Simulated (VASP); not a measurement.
# PbO2 (P4_2/mnm) in VASP: a series of runs, part 2 of 2

VASP 6.6.1.

## Step 3: Relaxation of shape and atoms at fixed volume, LDA (13.77 Å³/atom)

This run uses another cell than the first one, of 13.77 Å³/atom.

INCAR

```
SYSTEM = PbO2
PREC = Accurate
ENCUT = 600
EDIFF = 1E-6
ISMEAR = 0
SIGMA = 0.05
LREAL = .FALSE.
LASPH = .TRUE.
NELM = 60
ALGO = Normal
ISIF = 4
LWAVE = .FALSE.
LCHARG = .FALSE.
GGA = CA
IBRION = 2
NSW = 60
EDIFFG = -0.01
```

KPOINTS

```
Automatic mesh
0
G
  6 6 8
  0 0 0
```

POSCAR

```
PbO2
1.0
    4.9399765540      0.0000000000      0.0000000000
    0.0000000000      4.9399765540      0.0000000000
    0.0000000000      0.0000000000      3.3856366411
Pb O
2 4
Direct
    0.0000000000      0.0000000000      0.0000000000
    0.5000000000      0.5000000000      0.5000000000
    0.3075335032      0.3075335032      0.0000000000
    0.8075335032      0.1924664968      0.5000000000
    0.1924664968      0.8075335032      0.5000000000
    0.6924664968      0.6924664968      0.0000000000
```

Potentials or basis: VASP PAW LDA potentials, release 64 (Pb_d, O).

Launch:

```
$ cat potpaw_LDA.64/Pb_d/POTCAR potpaw_LDA.64/O/POTCAR > POTCAR
$ mpirun -np 1 vasp_std > vasp.out
```

OUTCAR:

```text
SYSTEM = PbO2
   PREC = Accurate
   ENCUT = 600
   EDIFF = 1E-6
   ISMEAR = 0
   LREAL = .FALSE.
   LASPH = .TRUE.
   NELM = 60
   ISIF = 4
   GGA = CA
   IBRION = 2
   NSW = 60
   EDIFFG = -0.01

 ion  position               nearest neighbor table
   1  0.000  0.000  0.000-   3 2.15   6 2.15   5 2.16   4 2.16   4 2.16   5 2.16   2 3.88   2 3.88
                             2 3.88   2 3.88   2 3.88   2 3.88   2 3.88   2 3.88
   2  0.500  0.500  0.500-   4 2.15   5 2.15   3 2.16   6 2.16   3 2.16   6 2.16   1 3.88   1 3.88
                             1 3.88   1 3.88   1 3.88   1 3.88   1 3.88   1 3.88
   3  0.308  0.308  0.000-   1 2.15   2 2.16   2 2.16
   4  0.808  0.192  0.500-   2 2.15   1 2.16   1 2.16
   5  0.192  0.808  0.500-   2 2.15   1 2.16   1 2.16
   6  0.692  0.692  0.000-   1 2.15   2 2.16   2 2.16

  LATTYP: Found a simple tetragonal cell.
 ALAT       =     4.9399765540
 C/A-ratio  =     0.6853547996

  Lattice vectors:

 A1 = (   4.9399765540,   0.0000000000,   0.0000000000)
 A2 = (   0.0000000000,   4.9399765540,   0.0000000000)
 A3 = (   0.0000000000,   0.0000000000,   3.3856366411)

Analysis of symmetry for initial positions (statically):
=====================================================================
 Subroutine PRICEL returns:
 Original cell was already a primitive cell.

 Routine SETGRP: Setting up the symmetry group for a
 simple tetragonal supercell.

 Subroutine GETGRP returns: Found 16 space group operations
 (whereof  8 operations were pure point group operations)
 out of a pool of 16 trial point group operations.

The static configuration has the point symmetry D_2h.
 The point group associated with its full space group is D_4h.

Analysis of symmetry for dynamics (positions and initial velocities):
=====================================================================
 Subroutine PRICEL returns:
 Original cell was already a primitive cell.

 Routine SETGRP: Setting up the symmetry group for a
 simple tetragonal supercell.

 Subroutine GETGRP returns: Found 16 space group operations
 (whereof  8 operations were pure point group operations)
 out of a pool of 16 trial point group operations.

The dynamic configuration has the point symmetry D_2h.
 The point group associated with its full space group is D_4h.

 Subroutine INISYM returns: Found 16 space group operations
 (whereof  8 operations are pure point group operations),
 and found     1 'primitive' translations

----------------------------------------------------------------------------------------

                                     Primitive cell

  volume of cell :      82.6209

  direct lattice vectors                    reciprocal lattice vectors
     4.939976554  0.000000000  0.000000000     0.202430111  0.000000000  0.000000000
     0.000000000  4.939976554  0.000000000     0.000000000  0.202430111  0.000000000
     0.000000000  0.000000000  3.385636641     0.000000000  0.000000000  0.295365423

  length of vectors
     4.939976554  4.939976554  3.385636641     0.202430111  0.202430111  0.295365423

  position of ions in fractional coordinates (direct lattice)
     0.000000000  0.000000000  0.000000000
     0.500000000  0.500000000  0.500000000
     0.307533503  0.307533503  0.000000000
     0.807533503  0.192466497  0.500000000
     0.192466497  0.807533503  0.500000000
     0.692466497  0.692466497  0.000000000
[... 64 lines left out ...]
   number of dos      NEDOS =    301   number of ions     NIONS =      6
   total plane-waves  NPLWV =  44800
   dimension x,y,z NGX =    40 NGY =   40 NGZ =   28
   dimension x,y,z NGXF=    80 NGYF=   80 NGZF=   56
   ions per type =               2   4
   NGX,Y,Z   is equivalent  to a cutoff of  13.46, 13.46, 13.75 a.u.
   NGXF,Y,Z  is equivalent  to a cutoff of  26.92, 26.92, 27.50 a.u.
 SYSTEM =  PbO2
   PREC   = accura    normal or accurate (medium, high low for compatibility)
   ISTART =      0    job   : 0-new  1-cont  2-samecut
   ICHARG =      2    charge: 1-file 2-atom 10-const
   ISPIN  =      1    spin polarized calculation?
   LNONCOLLINEAR =      F non collinear calculations
   LSORBIT =      F    spin-orbit coupling
   LASPH  =      T    aspherical Exc in radial PAW
   ENCUT  =  600.0 eV  44.10 Ry    6.64 a.u.   9.87  9.87  6.76*2*pi/ulx,y,z
   NELM   =     60;   NELMIN=  2; NELMDL= -5     # of ELM steps
   EDIFF  = 0.1E-05   stopping-criterion for ELM
   LREAL  =      F    real-space projection
   EDIFFG = -.1E-01   stopping-criterion for IOM
   NSW    =     60    number of steps for IOM
   IBRION =      2    ionic relax: 0-MD 1-quasi-New 2-CG
   NFREE  =      1    steps in history (QN), initial steepest desc. (CG)
   ISIF   =      4    stress and relaxation
   ISYM   =      2    0-nonsym 1-usesym 2-fastsym
   POTIM  = 0.5000    time-step for ionic-motion
   TEBEG  =    0.0;   TEEND  =   0.0 temperature during run
   PSTRESS=    0.0 pullay stress
   NELECT =      52.0000    total number of electrons
   NUPDOWN=      -1.0000    fix difference up-down
   EMIN   =  10.00;   EMAX   =-10.00  energy-range for DOS
   EFERMI =   0.00;   METHOD = LEGACY
   ISMEAR =     0;   SIGMA  =   0.05  broadening in eV -4-tet -1-fermi 0-gaus
   EFERMI_NEDOS =   21; number of points for ismear=-14 and -15
   IALGO  =     38    algorithm
   IMIX   =      4    mixing-type and parameters
     AMIX     =   0.40;   BMIX     =  1.00
     AMIX_MAG =   1.60;   BMIX_MAG =  1.00
  volume/ion in A,a.u.               =      13.77        92.93
  Fermi-wavevector in a.u.,A,eV,Ry     =   1.402962  2.651214 26.780379  1.968302
  Thomas-Fermi vector in A             =   2.525671
   LORBIT       =      0    0 simple, 1 ext, 2 COOP (PROOUT), +10 PAW based schemes
   GGA     = CA    functional components
   LHFCALC =     F    Hartree Fock is set to
   AEXX    =    0.0000 exact exchange contribution
   IVDW    =     0    specifies the selected vdW correction
   LEPSILON=     F    determine dielectric tensor
   LRPA    =     F    only Hartree local field effects (RPA)
 conjugate gradient relaxation of ions
 non-spin polarized calculation
 Gauss-broadening in eV      SIGMA  =   0.05
  energy-cutoff  :      600.00
  volume of cell :       82.62
 maximum number of plane-waves:      2788
 NGX is ok and might be reduce to    40

--------------------------------------- Ionic step        1  -------------------------------------------

 number of electron      52.0000010 magnetization

 Free energy of the ion-electron system (eV)
  ---------------------------------------------------
  ext. energy  EPLUGINS =         0.00000000
  ---------------------------------------------------
  free energy    TOTEN  =       -36.65956117 eV

  energy without entropy =      -36.65945125  energy(sigma->0) =      -36.65950621

------------------------ aborting loop because EDIFF is reached ----------------------------------------

  FORCE on cell =-STRESS in cart. coord.  units (eV):
  Direction    XX          YY          ZZ          XY          YZ          ZX
  --------------------------------------------------------------------------------------
  -------------------------------------------------------------------------------------
  Total        0.1064091      0.1064091      0.3297525      0.0000000      0.0000000      0.0000000
  in kB        2.0634746      2.0634746      6.3945295      0.0000000      0.0000000      0.0000000
  external PRESSURE =       3.5071595 kB  Pullay stress =       0.0000000 kB
[... 107 lines left out ...]
--------------------------------------- Ionic step        4  -------------------------------------------

 number of electron      52.0000010 magnetization

 Free energy of the ion-electron system (eV)
  ---------------------------------------------------
  ext. energy  EPLUGINS =         0.00000000
  ---------------------------------------------------
  free energy    TOTEN  =       -36.65986395 eV

  energy without entropy =      -36.65975037  energy(sigma->0) =      -36.65980716

 E-fermi :   4.2713     XC(G=0): -11.3079

 val. band max:        4.2072723553   @ k =   0.0000   0.0000   0.1250
 cond. band min:       4.3170261772   @ k =   0.0000   0.0000   0.0000
 fundamental gap:      0.1097538218
 Fermi energy:         4.2713327939

 k-point     1 :       0.0000    0.0000    0.0000
  band No.  band energies     occupation
      1     -14.0080      2.00000
      2     -13.8868      2.00000
      3     -12.0422      2.00000
      4     -12.0422      2.00000
      5     -11.3201      2.00000
      6     -11.0827      2.00000
[... 805 lines left out ...]
     30      11.9511      0.00000
     31      13.0129      0.00000

 [... further k-points ...]

------------------------ aborting loop because EDIFF is reached ----------------------------------------

  FORCE on cell =-STRESS in cart. coord.  units (eV):
  Direction    XX          YY          ZZ          XY          YZ          ZX
  --------------------------------------------------------------------------------------
  -------------------------------------------------------------------------------------
  Total        0.0984947      0.0984947      0.1421209      0.0000000      0.0000000      0.0000000
  in kB        1.9099993      1.9099993      2.7559952      0.0000000      0.0000000      0.0000000
  external PRESSURE =       2.1919979 kB  Pullay stress =       0.0000000 kB
[... 21 lines left out ...]
  FREE ENERGIE OF THE ION-ELECTRON SYSTEM (eV)
  ---------------------------------------------------
  free  energy   TOTEN  =       -36.6598639505 eV

  energy  without entropy=      -36.6597503670  energy(sigma->0) =      -36.65980716

 reached required accuracy - stopping structural energy minimisation
```

OSZICAR:

```text
N       E                     dE             d eps       ncg     rms          rms(c)
DAV:   1     0.718164931891E+03    0.71816E+03   -0.28802E+04  3100   0.226E+03
DAV:   2     0.582310100487E+02   -0.65993E+03   -0.63711E+03  3394   0.583E+02
[... 26 lines left out ...]
   3 F= -.36659860E+02 E0= -.36659803E+02  d E =-.299077E-03
       N       E                     dE             d eps       ncg     rms          rms(c)
DAV:   1    -0.366598732243E+02   -0.12760E-04   -0.23091E-03  3142   0.346E-01    0.214E-02
DAV:   2    -0.366598700331E+02    0.31913E-05   -0.10008E-04  4010   0.907E-02    0.126E-02
DAV:   3    -0.366598639402E+02    0.60929E-05   -0.70273E-06  3764   0.362E-02    0.295E-03
DAV:   4    -0.366598639505E+02   -0.10315E-07   -0.30088E-06  2661   0.131E-02
   4 F= -.36659864E+02 E0= -.36659807E+02  d E =-.302776E-03
```

CONTCAR:

```text
PbO2
   1.00000000000000
     4.9358305552719051    0.0000000000000000    0.0000000000000000
     0.0000000000000000    4.9358305552719051    0.0000000000000000
     0.0000000000000000    0.0000000000000000    3.3913267637186149
  Pb              O
     2     4
Direct
     0.0000000000000000    0.0000000000000000    0.0000000000000000
     0.5000000000000000    0.5000000000000000    0.5000000000000000
     0.3072503008676631    0.3072503008676631    0.0000000000000000
     0.8072503008676631    0.1927496991323369    0.5000000000000000
     0.1927496991323369    0.8072503008676631    0.5000000000000000
     0.6927496991323369    0.6927496991323369    0.0000000000000000

  0.00000000E+00  0.00000000E+00  0.00000000E+00
  0.00000000E+00  0.00000000E+00  0.00000000E+00
  0.00000000E+00  0.00000000E+00  0.00000000E+00
  0.00000000E+00  0.00000000E+00  0.00000000E+00
  0.00000000E+00  0.00000000E+00  0.00000000E+00
  0.00000000E+00  0.00000000E+00  0.00000000E+00
```

Run time: 2 min. Hardware: 1 thread of Intel Xeon 6975P-C (Granite Rapids), shared host; peak memory 0.25 GiB.

What came out:

- Free energy: -36.6599 eV
- Energy gained by relaxing: 0.1 meV/atom
- Ionic steps: 4
- Pressure after relaxing: 0.2 GPa
- Largest force after relaxing: 0.009 eV/Å
- Band gap on the k mesh: 0.11 eV (least direct gap 0.18 eV)

Forces in eV/Å, atoms in the order of the input:
```
Pb   0.000  0.000  0.000
Pb   0.000  0.000  0.000
O    0.006  0.006  0.000
O    0.006 -0.006  0.000
O   -0.006  0.006  0.000
O   -0.006 -0.006  0.000
```

The path:
```csv
step,energy change (eV),largest force (eV/Å),pressure (GPa),volume (Å³)
1,0.0000,0.0292,0.35,82.62
2,-0.0003,0.0019,0.25,82.62
3,-0.0003,0.0147,0.20,82.62
4,-0.0003,0.0088,0.22,82.62
```

Final structure:
```cif
data_structure
_symmetry_space_group_name_H-M 'P 1'
_symmetry_Int_Tables_number 1
_cell_length_a 4.9358
_cell_length_b 4.9358
_cell_length_c 3.3913
_cell_angle_alpha 90.000
_cell_angle_beta 90.000
_cell_angle_gamma 90.000
_cell_volume 82.62
loop_
_atom_site_label
_atom_site_type_symbol
_atom_site_fract_x
_atom_site_fract_y
_atom_site_fract_z
_atom_site_occupancy
Pb1 Pb 0.00000 0.00000 0.00000 1
Pb2 Pb 0.50000 0.50000 0.50000 1
O1 O 0.30725 0.30725 0.00000 1
O2 O 0.80725 0.19275 0.50000 1
O3 O 0.19275 0.80725 0.50000 1
O4 O 0.69275 0.69275 0.00000 1
```

Caveat: spin-orbit coupling is left out, which moves the levels of the heavy elements.
